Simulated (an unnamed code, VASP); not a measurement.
One calculation of Cu, two programs

The input INCAR:

```
SYSTEM = Cu
PREC = Accurate ; ENCUT = 520
EDIFF = 1E-8 ; ISMEAR = 0
SIGMA = 0.01 ; LREAL = .FALSE.
LASPH = .TRUE. ; NELM = 150
ALGO = Fast ; ISIF = 2
LWAVE = .FALSE. ; LCHARG = .FALSE.
LMAXMIX = 4 ; LDAU = .TRUE.
LDAUTYPE = 2 ; LDAUL = 2
LDAUU = 5.3 ; LDAUJ = 0
LDAUPRINT = 1 ; GGA = RE
LEFG = .TRUE. ; NBANDS = 12
```

File KPOINTS:

```
regular mesh
0
G
  13 13 13
  0 0 0
```

POSCAR

```
Cu
1.0
   -1.4427933200      1.4427933200      1.3760814500
    1.4427933200     -1.4427933200      1.3760814500
    1.4427933200      1.4427933200     -1.3760814500
Cu
1
Direct
    0.0000000000      0.0000000000      0.0000000000
```

Contents of input.yaml:

```yaml
crystal:
  lattice:
    - [-1.44279332, 1.44279332, 1.37608145]
    - [1.44279332, -1.44279332, 1.37608145]
    - [1.44279332, 1.44279332, -1.37608145]
  atoms:
    - { symbol: Cu, position: [0.0, 0.0, 0.0] }
hamiltonian:
  xc: revpbe
  pseudopotentials: { kind: paw, accuracy: standard }
  hubbard: { sites: [{ species: Cu, l: d, u_eff: 5.3 }] }
kpoints:
  mp_grid: { grid: [13, 13, 13] }
scf:
  occupations: { method: gaussian, width: 0.01 }
output:
  forces: true
  stress: true
  eigenvalues: true
  efg: {}
```

Alike in both runs: task electric field gradients; functional revPBE; k mesh 13 × 13 × 13; occupations gaussian, width 0.01 eV; no spin polarisation; Hubbard terms Cu d U = 5.3 eV.

```csv
,VASP,unnamed code
version,VASP 6.6.1,unnamed code
potentials or method,"VASP PAW PBE potentials, release 64 (Cu)",SSSP efficiency PAW
plane-wave cutoff (eV),520,1225
valence electrons in the cell,11,11
```

```csv
,VASP,unnamed code,unnamed code less VASP
gap on the k mesh at the Fermi level (eV),none,none,-
pressure (GPa),8.7,14.8,+6.13
"traceless stress, the component that is largest in VASP (GPa)",-0.70,-0.43,+0.268
size of Vzz on the site where it differs most (V/Å²),2.5,1.3,-1.19
```

VASP's potentials were made for PBE, not for revPBE. The programs project onto different local orbitals, so the same U acts differently, and such runs can settle in different states. A gap of «none» marks a metal or a gap that the smearing closes.

Cost of the runs:

|  | VASP | unnamed code |
| --- | --- | --- |
| wall time | not given | 7.2 s |
| run on | 1 core | 1 thread |
| processor | AMD EPYC 7R43 (Zen 3) | Arm Neoverse V2 |
| launch command | `mpirun -np 1 vasp_std > vasp.out` | `dft run input.yaml --threads 1 --pin off --max-ram 2560MiB --backend cpu --events-out ev --progress --plain --runs-dir out` |

Each time is that of a single run on a host shared with other jobs, which can slow it. A time includes anything else that the run computed. The unnamed code was a development build. These times show the scale of the cost.
